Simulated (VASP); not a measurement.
Sm3H: relaxation of cell and atoms with PBE

Sm3H:

```
Sm H
1.0
     1.80784   -3.05385    0.00000
     1.80784    3.05385    0.00000
     0.00000    0.00000    9.29729
Sm H
3 1
Direct
  0.50000 0.50000 0.82287
  0.00000 0.00000 0.50000
  0.50000 0.50000 0.17713
  0.00000 0.00000 0.00000
```

The cell was generated, and may not be a known phase.

```json
{
 "Program": "VASP 6.6.1",
 "Task": "relaxation of cell and atoms",
 "Functional": "PBE",
 "Potentials or basis": "VASP PAW PBE potentials, release 64 (Sm_3, H), 4f in core",
 "Cutoff": "500 eV",
 "k mesh": "14 × 14 × 6",
 "Occupations": "gaussian, width 0.1 eV",
 "Spin": "no spin polarisation",
 "Dipole correction": "no",
 "Further INCAR settings": "ALGO = Normal; EDIFF = 1e-07; IBRION = 2; EDIFFG = -0.01; NSW = 100; ISIF = 3"
}
```

```yaml
Relaxed_volume: 25.79 Å³/atom
Relaxed_cell: a = 3.573 Å, b = 3.573 Å, c = 9.266 Å, α = 90.00°, β = 90.00°, γ = 119.27°
Space_group_after_relaxing_to_0.1_Å: Cmmm (No. 65)
Energy_gained_by_relaxing: 0.6 meV/atom
Ionic_steps: 6
Pressure_after_relaxing: 0.0 GPa
Largest_force_after_relaxing: 0.008 eV/Å
Band_gap_on_the_k_mesh: zero (bands 17 and 18 overlap by 0.87 eV)
```

Forces on the atoms (eV/Å):
```
Sm   0.000  0.000 -0.008
Sm   0.000  0.000  0.000
Sm   0.000  0.000  0.008
H    0.000  0.000  0.000
```

The path:
```csv
step,energy change (eV),largest force (eV/Å),pressure (GPa),volume (Å³)
1,0.0000,0.0572,0.16,102.66
2,-0.0014,0.0424,0.03,103.04
3,-0.0020,0.0234,-0.13,103.53
4,-0.0022,0.0143,-0.01,103.23
5,-0.0022,0.0133,0.00,103.20
6,-0.0023,0.0080,0.00,103.18
```

Final structure:
```
Sm H
1.0
     1.80612   -3.08261    0.00000
     1.80612    3.08261    0.00000
     0.00000    0.00000    9.26608
Sm H
3 1
Direct
  0.50000 0.50000 0.82183
  0.00000 0.00000 0.50000
  0.50000 0.50000 0.17817
  0.00000 0.00000 0.00000
```

Levels at points of the mesh, in eV from the Fermi level:
| k point | band 14 | band 15 | band 16 | band 17 | band 18 | band 19 | band 20 | band 21 |
| --- | --- | --- | --- | --- | --- | --- | --- | --- |
| (0.00, 0.00, 0.00) | -3.15 | -2.47 | -1.19 | 0.47 | 1.22 | 1.31 | 1.38 | 1.97 |
| (0.50, 0.00, 0.00) | -1.71 | -1.51 | -1.44 | -0.15 | 0.17 | 0.19 | 0.62 | 2.09 |
| (0.50, 0.50, 0.00) | -1.65 | -1.52 | -1.41 | -1.06 | 0.15 | 1.09 | 1.40 | 1.80 |
| (0.00, 0.00, 0.50) | -3.72 | -2.00 | -1.06 | 0.27 | 0.89 | 1.49 | 1.58 | 1.64 |
| (0.50, 0.00, 0.50) | -2.10 | -1.63 | -0.92 | -0.73 | -0.13 | 0.90 | 1.58 | 1.63 |
| (0.50, 0.50, 0.50) | -2.02 | -1.59 | -1.39 | -0.09 | 0.00 | 0.07 | 1.09 | 2.39 |

Run time: 24 min on 1 thread of Intel(R) Xeon(R) Platinum 8488C (Sapphire Rapids), on a shared host, peak memory 0.51 GiB.

Caveat: spin-orbit coupling is left out, which moves the levels of the heavy elements; the 4f electrons are frozen in the core, so they carry no moment and show no levels. Spin polarisation is off, so any magnetic state and its effect on volume and gap are missing.
